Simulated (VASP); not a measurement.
# LiF (Fm-3m) in VASP: elastic constants with PBE

Aim: the elastic constants of LiF with PBE.

All numbers are computed with VASP 6.6.1; they aren't measurements. Logs are shortened: lines on timing, memory, paths and dates and some standing lists are left out, and cuts for length are marked.

### Step 1. The cell of the first run

It takes space group Fm-3m (No. 225, cubic). The conventional cell has a = 4.068 Å, b = 4.068 Å, c = 4.068 Å, α = 90.00°, β = 90.00°, γ = 90.00°. Within 2.7 Å of Li (site symmetry m-3m) lie 6 F at 2.03 Å. Within 2.7 Å of F (site symmetry m-3m) lie 6 Li at 2.03 Å.

### Step 2. Elastic constants, PBE

The input, INCAR:

```
SYSTEM = LiF
  PREC = Accurate
  ENCUT = 600
  EDIFF = 1E-8
  ISMEAR = 0
  SIGMA = 0.01
  LREAL = .False.
  LASPH = .True.
  NELM = 80
  ALGO = Normal
  ISIF = 3
  LWAVE = .False.
  LCHARG = .False.
  GGA = PE
  NBANDS = 12
  IBRION = 6
  NFREE = 2
  POTIM = 0.015
  NSW = 1
```

The input, KPOINTS:

```
Automatic mesh
0
Gamma
  12 12 12
  0 0 0
```

The input, POSCAR:

```
LiF
1.0
    0.0000000000      2.0340491107      2.0340491107
    2.0340491107      0.0000000000      2.0340491107
    2.0340491107      2.0340491107      0.0000000000
Li F
1 1
Direct
    0.5000000000      0.5000000000      0.5000000000
    0.0000000000      0.0000000000      0.0000000000
```

Potentials or basis: VASP PAW PBE potentials, release 64 (Li_sv, F).

The run is started by

```sh
$ cat potpaw_PBE.64/Li_sv/POTCAR potpaw_PBE.64/F/POTCAR > POTCAR
$ mpirun -np 1 vasp_std > vasp.out
```

OUTCAR:

```text
SYSTEM = LiF
   PREC = Accurate
   ENCUT = 600
   EDIFF = 1E-8
   ISMEAR = 0
   LREAL = .False.
   LASPH = .True.
   NELM = 80
   ISIF = 3
   GGA = PE
   IBRION = 6
   NFREE = 2
   POTIM = 0.015
   NSW = 1

 ion  position               nearest neighbor table
   1  0.500  0.500  0.500-   2 2.03   2 2.03   2 2.03   2 2.03   2 2.03   2 2.03
   2  0.000  0.000  0.000-   1 2.03   1 2.03   1 2.03   1 2.03   1 2.03   1 2.03

  LATTYP: Found a face centered cubic cell.
 ALAT       =     4.0680982214

  Lattice vectors:

 A1 = (   0.0000000000,   2.0340491107,   2.0340491107)
 A2 = (   2.0340491107,   0.0000000000,   2.0340491107)
 A3 = (   2.0340491107,   2.0340491107,   0.0000000000)

Analysis of symmetry for initial positions (statically):
=====================================================================
 Subroutine PRICEL returns:
 Original cell was already a primitive cell.

 Routine SETGRP: Setting up the symmetry group for a
 face centered cubic supercell.

 Subroutine GETGRP returns: Found 48 space group operations
 (whereof 48 operations were pure point group operations)
 out of a pool of 48 trial point group operations.

The static configuration has the point symmetry O_h .

Analysis of symmetry for dynamics (positions and initial velocities):
=====================================================================
 Subroutine PRICEL returns:
 Original cell was already a primitive cell.

 Routine SETGRP: Setting up the symmetry group for a
 face centered cubic supercell.

 Subroutine GETGRP returns: Found 48 space group operations
 (whereof 48 operations were pure point group operations)
 out of a pool of 48 trial point group operations.

The dynamic configuration has the point symmetry O_h .

 Subroutine INISYM returns: Found 48 space group operations
[... 694 lines left out ...]
      1     -42.1270      2.00000
      2     -20.6155      2.00000
      3      -3.4865      2.00000
      4      -2.0818      2.00000
      5      -1.5335      2.00000
      6      10.4722      0.00000
      7      14.5232      0.00000
      8      17.5271      0.00000
      9      17.7138      0.00000
     10      26.3760      0.00000
     11      28.9131      0.00000
     12      29.4808      0.00000

 [... further k-points ...]

------------------------ aborting loop because EDIFF is reached ----------------------------------------

  FORCE on cell =-STRESS in cart. coord.  units (eV):
  Direction    XX          YY          ZZ          XY          YZ          ZX
  --------------------------------------------------------------------------------------
  -------------------------------------------------------------------------------------
  Total       -0.0753172     -0.0787625     -0.0787625     -0.0000000      0.0000000      0.0000000
  in kB       -7.1695293     -7.4974897     -7.4974897     -0.0000000      0.0000000      0.0000000
  external PRESSURE =      -7.3881695 kB  Pullay stress =       0.0000000 kB
[... 17 lines left out ...]
  FREE ENERGIE OF THE ION-ELECTRON SYSTEM (eV)
  ---------------------------------------------------
  free  energy   TOTEN  =        -9.6430446592 eV

  energy  without entropy=       -9.6430446592  energy(sigma->0) =       -9.64304466

 INTERNAL STRAIN TENSORS FROM STRAINED CELLS
 ============================================

 INTERNAL STRAIN TENSOR FOR ION    1 for displacements in x,y,z  (eV/Angst):
          X           Y           Z          XY          YZ          ZX
  --------------------------------------------------------------------------------
  x    -0.00000    -0.00000     0.00000    -0.00000     0.00000    -0.00000
  y    -0.00000    -0.00000     0.00000     0.00000     0.00000     0.00000
  z     0.00000    -0.00000    -0.00000     0.00000     0.00000     0.00000

 INTERNAL STRAIN TENSORS FROM DISPLACED ATOMS
 ============================================

 INTERNAL STRAIN TENSOR FOR ION    1 for displacements in x,y,z  (eV/Angst):
          X           Y           Z          XY          YZ          ZX
  --------------------------------------------------------------------------------
  x     0.00000     0.00000     0.00000     0.00000     0.00000     0.00000
  y     0.00000     0.00000     0.00000     0.00000     0.00000     0.00000
  z     0.00000     0.00000     0.00000     0.00000     0.00000     0.00000

 INTERNAL STRAIN TENSOR FOR ION    2 for displacements in x,y,z  (eV/Angst):
          X           Y           Z          XY          YZ          ZX
  --------------------------------------------------------------------------------
  x     0.00000     0.00000     0.00000     0.00000     0.00000     0.00000
  y     0.00000     0.00000     0.00000     0.00000     0.00000     0.00000
  z     0.00000     0.00000     0.00000     0.00000     0.00000     0.00000

 Eigenvectors and eigenvalues of the dynamical matrix
 ----------------------------------------------------

   1 f  =    8.159447 THz    51.267318 2PiTHz  272.169860 cm-1    33.744747 meV
             X         Y         Z           dx          dy          dz
      2.034049  2.034049  2.034049    -0.000000    0.819238    0.247265
      0.000000  0.000000  0.000000    -0.000000   -0.495337   -0.149504
[... 21 lines left out ...]
   6 f/i=    0.016777 THz     0.105414 2PiTHz    0.559624 cm-1     0.069384 meV
             X         Y         Z           dx          dy          dz
      2.034049  2.034049  2.034049    -0.189574    0.285813    0.387405
      0.000000  0.000000  0.000000    -0.313537    0.472707    0.640729

--------------------------------------------------------------------------------------------------------

 ELASTIC MODULI CONTR FROM IONIC RELAXATION (kBar)
 Direction    XX          YY          ZZ          XY          YZ          ZX
 --------------------------------------------------------------------------------
 XX           0.0000      0.0000      0.0000      0.0000      0.0000      0.0000
 YY           0.0000      0.0000      0.0000      0.0000      0.0000      0.0000
 ZZ           0.0000      0.0000      0.0000      0.0000      0.0000      0.0000
 XY           0.0000      0.0000      0.0000      0.0000      0.0000      0.0000
 YZ           0.0000      0.0000      0.0000      0.0000      0.0000      0.0000
 ZX           0.0000      0.0000      0.0000      0.0000      0.0000      0.0000
 --------------------------------------------------------------------------------

 TOTAL ELASTIC MODULI (kBar)
 Direction    XX          YY          ZZ          XY          YZ          ZX
 --------------------------------------------------------------------------------
 XX        1067.9408    439.3266    439.3266      0.0000     -0.0000     -0.0000
 YY         439.3266   1067.9408    439.3266     -0.0000      0.0000     -0.0000
 ZZ         439.3266    439.3266   1067.9408     -0.0000     -0.0000     -0.0000
 XY           0.0000     -0.0000     -0.0000    594.6834      0.0000      0.0000
 YZ          -0.0000      0.0000     -0.0000      0.0000    594.6834      0.0000
 ZX          -0.0000     -0.0000     -0.0000      0.0000      0.0000    594.6834
 --------------------------------------------------------------------------------
```

OSZICAR:

```text
N       E                     dE             d eps       ncg     rms          rms(c)
DAV:   1     0.334412141532E+02    0.33441E+02   -0.55602E+03  1744   0.941E+02
DAV:   2    -0.800051546254E+01   -0.41442E+02   -0.40507E+02  2084   0.206E+02
DAV:   3    -0.101098684303E+02   -0.21094E+01   -0.20855E+01  2616   0.334E+01
[... 192 lines left out ...]
DAV:   4    -0.964304076282E+01    0.26582E-04   -0.20600E-04  4560   0.143E-01    0.139E-02
DAV:   5    -0.964304446131E+01   -0.36985E-05   -0.23337E-05  4500   0.394E-02    0.100E-02
DAV:   6    -0.964304471261E+01   -0.25130E-06   -0.13416E-06  4700   0.139E-02    0.167E-03
DAV:   7    -0.964304465955E+01    0.53056E-07   -0.41472E-07  4832   0.541E-03    0.650E-04
DAV:   8    -0.964304465917E+01    0.37858E-09   -0.14370E-08  4216   0.110E-03
  17 F= -.96430447E+01 E0= -.96430447E+01  d E =-.303501E-89
```

Run time: 3.4 min. Hardware: 1 thread of Intel Xeon 6975P-C (Granite Rapids), shared host; peak memory 0.31 GiB.

What came out:

* Elastic constants C11, C12, C44: 106, 43, 59 GPa
* Voigt bulk modulus: 64 GPa
* Highest phonon frequency at Γ, LO-TO splitting left out: 272 cm⁻¹

Phonon frequencies in cm⁻¹ (negative: imaginary):
```
              q point           frequencies
(0.000, 0.000, 0.000)  -1 -1 -1 272 272 272
```

Elastic tensor in Voigt notation (GPa, in the Cartesian axes of the cell as first typed):
```
106  43  43   0   0   0
 43 106  43   0   0   0
 43  43 106   0   0   0
  0   0   0  59   0   0
  0   0   0   0  59   0
  0   0   0   0   0  59
```

Clamped-ion elastic tensor (GPa):
```
106  43  43   0   0   0
 43 106  43   0   0   0
 43  43 106   0   0   0
  0   0   0  59   0   0
  0   0   0   0  59   0
  0   0   0   0   0  59
```

Note on the elastic constants: the cell is under a tension of 0.75 GPa (a pressure of −0.75 GPa), the mean of the first three numbers on the first "in kB" line of OUTCAR. That line isn't among those quoted here. With IBRION = 6, VASP's tables follow a convention in which the nine constants of the upper-left block (C11, C12, …, C33) lack the cell's pressure, while stability, moduli and sound speeds follow from the slopes of stress against strain, which include it. So 0.75 GPa was taken from those nine, and the others, such as C44, are unchanged. That makes C11 106 GPa in place of 107, and the Voigt bulk modulus 64 GPa in place of 65. The table in the OUTCAR excerpt is as VASP printed it.

Caveat: the cutoff is under 1.25 times the usual one of these potentials, so pressure, stress and relaxed cells hold a basis-set (Pulay) error.
